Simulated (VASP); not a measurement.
# LiNd (Fd-3m) in VASP: single point with PBE

Aim: the single point of LiNd with PBE.

Everything below comes from runs of VASP 6.6.1. Logs are shortened: lines on timing, memory, paths and dates and some standing lists are left out, and cuts for length are marked.

## 1. The cell of the first run

It takes space group Fd-3m (No. 227, cubic). Conventional cell: a = 6.962 Å, b = 6.962 Å, c = 6.962 Å, α = 90.00°, β = 90.00°, γ = 90.00°. Within 4.0 Å of Li (site symmetry -43m) lie 4 Li at 3.01 Å and 10 Nd at 3.01 to 3.48 Å. Within 4.0 Å of Nd (site symmetry -43m) lie 10 Li at 3.01 to 3.48 Å and 4 Nd at 3.01 Å.

## 2. Single point, PBE

The input, INCAR:

```
  PREC = Accurate
  ENCUT = 520
  EDIFF = 1E-6
  ISMEAR = 0
  SIGMA = 0.1
  LREAL = False
  LASPH = True
  NELM = 100
  ALGO = Normal
  ISIF = 2
  LWAVE = False
  LCHARG = False
  GGA = PE
  NBANDS = 25
```

The input, KPOINTS:

```
regular mesh
0
Gamma
  4 4 4
```

The input, POSCAR:

```
LiNd
1.0
    0.0000000000      3.4808342000      3.4808342000
    3.4808342000      0.0000000000      3.4808342000
    3.4808342000      3.4808342000      0.0000000000
Li Nd
2 2
Direct
    0.0000000000      0.0000000000      0.0000000000
    0.2500000000      0.2500000000      0.2500000000
    0.5000000000      0.5000000000      0.5000000000
    0.7500000000      0.7500000000      0.7500000000
```

Potentials or basis: VASP PAW PBE potentials, release 64 (Li_sv, Nd).

Run with:

```bash
> cat potpaw_PBE.64/Li_sv/POTCAR potpaw_PBE.64/Nd/POTCAR > POTCAR
> mpirun -np 1 vasp_std > vasp.out
```

OUTCAR:

```text
PREC = Accurate
   ENCUT = 520
   EDIFF = 1E-6
   ISMEAR = 0
   LREAL = False
   LASPH = True
   NELM = 100
   ISIF = 2
   GGA = PE

 ion  position               nearest neighbor table
   1  0.000  0.000  0.000-   4 3.01   4 3.01   4 3.01   4 3.01
   2  0.250  0.250  0.250-   3 3.01   3 3.01   3 3.01   3 3.01
   3  0.500  0.500  0.500-   2 3.01   2 3.01   2 3.01   2 3.01   4 3.01   4 3.01   4 3.01   4 3.01

   4  0.750  0.750  0.750-   3 3.01   3 3.01   3 3.01   1 3.01   3 3.01   1 3.01   1 3.01   1 3.01

  LATTYP: Found a face centered cubic cell.
 ALAT       =     6.9616684000

  Lattice vectors:

 A1 = (   0.0000000000,   3.4808342000,   3.4808342000)
 A2 = (   3.4808342000,   0.0000000000,   3.4808342000)
 A3 = (   3.4808342000,   3.4808342000,   0.0000000000)

Analysis of symmetry for initial positions (statically):
=====================================================================
 Subroutine PRICEL returns:
 Original cell was already a primitive cell.

 Routine SETGRP: Setting up the symmetry group for a
 face centered cubic supercell.

 Subroutine GETGRP returns: Found 48 space group operations
 (whereof 24 operations were pure point group operations)
 out of a pool of 48 trial point group operations.

The static configuration has the point symmetry T_d .
 The point group associated with its full space group is O_h .

Analysis of symmetry for dynamics (positions and initial velocities):
=====================================================================
 Subroutine PRICEL returns:
 Original cell was already a primitive cell.

 Routine SETGRP: Setting up the symmetry group for a
 face centered cubic supercell.

 Subroutine GETGRP returns: Found 48 space group operations
 (whereof 24 operations were pure point group operations)
 out of a pool of 48 trial point group operations.

The dynamic configuration has the point symmetry T_d .
 The point group associated with its full space group is O_h .

 Subroutine INISYM returns: Found 48 space group operations
 (whereof 24 operations are pure point group operations),
 and found     1 'primitive' translations

----------------------------------------------------------------------------------------

                                     Primitive cell

  volume of cell :      84.3490

  direct lattice vectors                    reciprocal lattice vectors
     0.000000000  3.480834200  3.480834200    -0.143643728  0.143643728  0.143643728
     3.480834200  0.000000000  3.480834200     0.143643728 -0.143643728  0.143643728
     3.480834200  3.480834200  0.000000000     0.143643728  0.143643728 -0.143643728

  length of vectors
     4.922642934  4.922642934  4.922642934     0.248798235  0.248798235  0.248798235

  position of ions in fractional coordinates (direct lattice)
     0.000000000  0.000000000  0.000000000
     0.250000000  0.250000000  0.250000000
     0.500000000  0.500000000  0.500000000
     0.750000000  0.750000000  0.750000000

  ion indices of the primitive-cell ions
   primitive index   ion index
                 1           1
                 2           2
                 3           3
                 4           4

----------------------------------------------------------------------------------------

 KPOINTS: regular mesh

Automatic generation of k-mesh.
 Grid dimensions read from file:
 generate k-points for:    4    4    4

 Generating k-lattice:

  Cartesian coordinates                     Fractional coordinates (reciprocal lattice)
    -0.035910932  0.035910932  0.035910932     0.250000000  0.000000000  0.000000000
     0.035910932 -0.035910932  0.035910932     0.000000000  0.250000000  0.000000000
     0.035910932  0.035910932 -0.035910932     0.000000000  0.000000000  0.250000000

  Length of vectors
     0.062199559  0.062199559  0.062199559

  Shift w.r.t. Gamma in fractional coordinates (k-lattice)
     0.000000000  0.000000000  0.000000000

 Subroutine IBZKPT returns following result:
 ===========================================

 Found      8 irreducible k-points:

 Following reciprocal coordinates:
            Coordinates               Weight
  0.000000  0.000000  0.000000      1.000000
  0.250000  0.000000  0.000000      8.000000
  0.500000  0.000000  0.000000      4.000000
  0.250000  0.250000  0.000000      6.000000
  0.500000  0.250000  0.000000     24.000000
 -0.250000  0.250000  0.000000     12.000000
  0.500000  0.500000  0.000000      3.000000
 -0.250000  0.500000  0.250000      6.000000
   k-points           NKPTS =      8   k-points in BZ     NKDIM =      8   number of bands    NBANDS=     25
   number of dos      NEDOS =    301   number of ions     NIONS =      4
   total plane-waves  NPLWV =  64000
   dimension x,y,z NGX =    40 NGY =   40 NGZ =   40
   dimension x,y,z NGXF=    80 NGYF=   80 NGZF=   80
   ions per type =               2   2
   NGX,Y,Z   is equivalent  to a cutoff of  13.51, 13.51, 13.51 a.u.
   NGXF,Y,Z  is equivalent  to a cutoff of  27.02, 27.02, 27.02 a.u.
 SYSTEM =  unknown system
   PREC   = accura    normal or accurate (medium, high low for compatibility)
   ISTART =      0    job   : 0-new  1-cont  2-samecut
   ICHARG =      2    charge: 1-file 2-atom 10-const
   ISPIN  =      1    spin polarized calculation?
   LNONCOLLINEAR =      F non collinear calculations
   LSORBIT =      F    spin-orbit coupling
   LASPH  =      T    aspherical Exc in radial PAW
   ENCUT  =  520.0 eV  38.22 Ry    6.18 a.u.   9.15  9.15  9.15*2*pi/ulx,y,z
   NELM   =    100;   NELMIN=  2; NELMDL= -5     # of ELM steps
   EDIFF  = 0.1E-05   stopping-criterion for ELM
   LREAL  =      F    real-space projection
   EDIFFG = 0.1E-04   stopping-criterion for IOM
   NSW    =      0    number of steps for IOM
   IBRION =     -1    ionic relax: 0-MD 1-quasi-New 2-CG
   NFREE  =      0    steps in history (QN), initial steepest desc. (CG)
   ISIF   =      2    stress and relaxation
   ISYM   =      2    0-nonsym 1-usesym 2-fastsym
   POTIM  = 0.5000    time-step for ionic-motion
   TEBEG  =    0.0;   TEEND  =   0.0 temperature during run
   PSTRESS=    0.0 pullay stress
   NELECT =      34.0000    total number of electrons
   NUPDOWN=      -1.0000    fix difference up-down
   EMIN   =  10.00;   EMAX   =-10.00  energy-range for DOS
   EFERMI =   0.00;   METHOD = LEGACY
   ISMEAR =     0;   SIGMA  =   0.10  broadening in eV -4-tet -1-fermi 0-gaus
   EFERMI_NEDOS =   21; number of points for ismear=-14 and -15
   IALGO  =     38    algorithm
   IMIX   =      4    mixing-type and parameters
     AMIX     =   0.40;   BMIX     =  1.00
     AMIX_MAG =   1.60;   BMIX_MAG =  1.00
  volume/ion in A,a.u.               =      21.09       142.30
  Fermi-wavevector in a.u.,A,eV,Ry     =   1.209320  2.285283 19.897897  1.462454
  Thomas-Fermi vector in A             =   2.344901
   LORBIT       =      0    0 simple, 1 ext, 2 COOP (PROOUT), +10 PAW based schemes
   GGA     = PE    functional components
   LHFCALC =     F    Hartree Fock is set to
   AEXX    =    0.0000 exact exchange contribution
   IVDW    =     0    specifies the selected vdW correction
   LEPSILON=     F    determine dielectric tensor
   LRPA    =     F    only Hartree local field effects (RPA)
 non-spin polarized calculation
 Gauss-broadening in eV      SIGMA  =   0.10
  energy-cutoff  :      520.00
  volume of cell :       84.35
 maximum number of plane-waves:      2281
 NGX is ok and might be reduce to    40
   NGX = 19   NGY = 19   NGZ = 19

 number of electron      34.0000009 magnetization

 Free energy of the ion-electron system (eV)
  ---------------------------------------------------
  ext. energy  EPLUGINS =         0.00000000
  ---------------------------------------------------
  free energy    TOTEN  =       -13.08133863 eV

  energy without entropy =      -12.91829000  energy(sigma->0) =      -12.99981431

 E-fermi :   4.4389     XC(G=0):  -9.8950

 val. band max:        4.4387029617   @ k =   0.0000   0.0000   0.0000
 cond. band min:       4.4475924485   @ k =   0.2500   0.0000   0.0000
 fundamental gap:      0.0088894868
 Fermi energy:         4.4389244236

 k-point     1 :       0.0000    0.0000    0.0000
  band No.  band energies     occupation
      1     -41.0932      2.00000
      2     -41.0773      2.00000
      3     -32.7052      2.00000
      4     -31.9968      2.00000
      5     -14.3800      2.00000
      6     -14.3800      2.00000
[... 17 lines left out ...]
     24       4.9495      0.00000
     25       4.9662      0.00000

 k-point     2 :       0.2500    0.0000    0.0000
  band No.  band energies     occupation
      1     -41.0915      2.00000
      2     -41.0789      2.00000
      3     -32.6348      2.00000
      4     -32.0749      2.00000
      5     -14.4710      2.00000
      6     -14.4710      2.00000
[... 17 lines left out ...]
     24       4.9463      0.00000
     25       4.9937      0.00000

 k-point     3 :       0.5000    0.0000    0.0000
  band No.  band energies     occupation
      1     -41.0891      2.00000
      2     -41.0812      2.00000
      3     -32.5356      2.00000
      4     -32.1817      2.00000
      5     -14.5497      2.00000
      6     -14.5497      2.00000
[... 17 lines left out ...]
     24       4.8057      0.00000
     25       4.8451      0.00000

 k-point     4 :       0.2500    0.2500    0.0000
  band No.  band energies     occupation
      1     -41.0909      2.00000
      2     -41.0796      2.00000
      3     -32.6065      2.00000
      4     -32.1058      2.00000
      5     -14.5728      2.00000
      6     -14.5728      2.00000
[... 17 lines left out ...]
     24       4.9203      0.00000
     25       4.9213      0.00000

 k-point     5 :       0.5000    0.2500    0.0000
  band No.  band energies     occupation
      1     -41.0880      2.00000
      2     -41.0823      2.00000
      3     -32.4851      2.00000
      4     -32.2348      2.00000
      5     -14.7162      2.00000
      6     -14.6417      2.00000
[... 17 lines left out ...]
     24       4.7954      0.00000
     25       4.8691      0.00000

 k-point     6 :      -0.2500    0.2500    0.0000
  band No.  band energies     occupation
      1     -41.0892      2.00000
      2     -41.0812      2.00000
      3     -32.5356      2.00000
      4     -32.1817      2.00000
      5     -14.7004      2.00000
      6     -14.5506      2.00000
[... 17 lines left out ...]
     24       4.8641      0.00000
     25       4.9578      0.00000

 k-point     7 :       0.5000    0.5000    0.0000
  band No.  band energies     occupation
      1     -41.0851      2.00000
      2     -41.0851      2.00000
      3     -32.3612      2.00000
      4     -32.3612      2.00000
      5     -14.7237      2.00000
      6     -14.7237      2.00000
[... 17 lines left out ...]
     24       4.8769      0.00000
     25       4.9290      0.00000

 k-point     8 :      -0.2500    0.5000    0.2500
  band No.  band energies     occupation
      1     -41.0851      2.00000
      2     -41.0851      2.00000
      3     -32.3612      2.00000
      4     -32.3612      2.00000
      5     -14.7322      2.00000
      6     -14.7322      2.00000
[... 17 lines left out ...]
     24       4.8646      0.00000
     25       4.8676      0.00000

------------------------ aborting loop because EDIFF is reached ----------------------------------------

  FORCE on cell =-STRESS in cart. coord.  units (eV):
  Direction    XX          YY          ZZ          XY          YZ          ZX
  --------------------------------------------------------------------------------------
  -------------------------------------------------------------------------------------
  Total       -0.7426367     -0.7426367     -0.7426367      0.0000000      0.0000000     -0.0000000
  in kB      -14.1061002    -14.1061002    -14.1061002      0.0000000      0.0000000     -0.0000000
  external PRESSURE =     -14.1061002 kB  Pullay stress =       0.0000000 kB

 VOLUME and BASIS-vectors are now :
 -----------------------------------------------------------------------------
  energy-cutoff  :      520.00
  volume of cell :       84.35
      direct lattice vectors                 reciprocal lattice vectors
     0.000000000  3.480834200  3.480834200    -0.143643728  0.143643728  0.143643728
     3.480834200  0.000000000  3.480834200     0.143643728 -0.143643728  0.143643728
     3.480834200  3.480834200  0.000000000     0.143643728  0.143643728 -0.143643728

 POSITION                                       TOTAL-FORCE (eV/Angst)
 -----------------------------------------------------------------------------------
      0.00000      0.00000      0.00000         0.000000      0.000000      0.000000
      1.74042      1.74042      1.74042        -0.000000     -0.000000     -0.000000
      3.48083      3.48083      3.48083        -0.000000     -0.000000     -0.000000
      5.22125      5.22125      5.22125         0.000000      0.000000      0.000000
 -----------------------------------------------------------------------------------
    total drift:                               -0.000000     -0.000000      0.000000

  FREE ENERGIE OF THE ION-ELECTRON SYSTEM (eV)
  ---------------------------------------------------
  free  energy   TOTEN  =       -13.0813386267 eV

  energy  without entropy=      -12.9182899963  energy(sigma->0) =      -12.99981431
```

It took 2.7 min on 1 thread of Intel Xeon 8259CL, shared host; peak memory 0.24 GiB.

What came out:

| Property | Result |
| --- | --- |
| Free energy | -13.0813 eV |
| Band gap on the k mesh | zero (band 17 reaches 4.47 eV, above the bottom of band 18 at 4.42 eV) |

Caveat: the k points lie up to 0.39 Å⁻¹ apart; the cutoff is under 1.25 times the usual one of these potentials, so pressure, stress and relaxed cells hold a basis-set (Pulay) error; spin-orbit coupling is left out, which moves the levels of the heavy elements; without U or exact exchange the f levels are misplaced, which can close gaps and shift moments and volumes. Spin polarisation is off, so any magnetic state and its effect on volume and gap are missing.
